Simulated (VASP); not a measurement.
Crystal: Sn3Te.

```xyz
4
Lattice="4.8656 0.0000 0.0000 0.0000 4.8656 0.0000 0.0000 0.0000 4.8656" Properties=species:S:1:pos:R:3 pbc="T T T"
Sn    2.4328    2.4328    0.0000
Sn    2.4328    0.0000    2.4328
Sn    0.0000    2.4328    2.4328
Te    0.0000    0.0000    0.0000
```

```yaml
Program: VASP 6.6.1
Task: relaxation of volume and atoms at fixed shape
Functional: PBEsol
Potentials_or_basis: VASP PAW PBE potentials, release 64 (Sn_d, Te)
Cutoff: 500 eV
k_mesh: 4 × 4 × 4
Occupations: fermi-dirac, width 0.05 eV
Spin: no spin polarisation
```

At the start: pressure -2.7 GPa; volume 28.80 Å³/atom.

Q: Where does the relaxation end?

A: Over 3 steps the energy falls by 14.6 meV/atom and the volume is 27.18 Å³/atom (-5.6 %); space group Pm-3m (No. 221, to 0.1 Å) before and after.

Step by step:
```
step  energy change (eV)  largest force (eV/Å)  pressure (GPa)  volume (Å³)
   1              0.0000                0.0000           -2.72       115.19
   2             -0.0549                0.0000            0.81       107.23
   3             -0.0586                0.0000            0.01       108.73
```

Final structure:
```
CELL_PARAMETERS angstrom
4.77284 0.00000 0.00000
0.00000 4.77284 0.00000
0.00000 0.00000 4.77284
ATOMIC_POSITIONS crystal
Sn 0.50000 0.50000 0.00000
Sn 0.50000 0.00000 0.50000
Sn 0.00000 0.50000 0.50000
Te 0.00000 0.00000 0.00000
```

Caveat: the PAW data sets were made with another functional, which shifts forces and pressure a little.

Cost: the PBEsol cell relaxation behind this (4 atoms in its input) took 74 s of wall time on one MPI rank of Intel Xeon 8481C. The command was `mpirun -np 1 vasp_std > vasp.out`. The host was shared, so the time is rough.
